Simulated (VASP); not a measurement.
The system is NaI.

```
Na I
1.0
     4.04054    0.00000    0.00000
     0.00000    4.04054    0.00000
     0.00000    0.00000    4.04054
Na I
1 1
Direct
  0.00000 0.00000 0.00000
  0.50000 0.50000 0.50000
```

Base run:

| Property | Result |
| --- | --- |
| Program | VASP 6.6.1 |
| Functional | PBE-based screened hybrid with 40 % exact exchange |
| Potentials or basis | VASP PAW PBE potentials, release 64 (Na_pv, I) |
| Cutoff | 400 eV |
| k mesh | 4 × 4 × 4 |
| Occupations | gaussian, width 0.01 eV |
| Spin | no spin polarisation |

Its results: band gap on the k mesh 3.03 eV (least direct gap 3.45 eV); pressure 0.1 GPa.

Task: The run is repeated on the same cell with these changes: functional from PBE-based screened hybrid with 40 % exact exchange to PBEsol; cutoff from 400 eV to 500 eV. What comes out?

Result: Band gap on the k mesh 2.19 eV (least direct gap 2.72 eV); pressure -0.4 GPa.

Caveats: the structure was generated, so it needn't be the stable form of NaI; the PAW data sets were made with another functional, which shifts forces and pressure a little; spin-orbit coupling is left out, which moves the levels of the heavy elements.

A k mesh can miss the band edges.

Of two timed runs behind this (inputs of 2 atoms), the shorter took 6.5 s of wall time and the longer 2.6 min, on one MPI rank of AMD EPYC 7R13 (Zen 3). Of these: PBEsol single point, 6.5 s. Launch command: `mpirun -np 1 vasp_std > vasp.out`. The hosts were shared with other jobs.
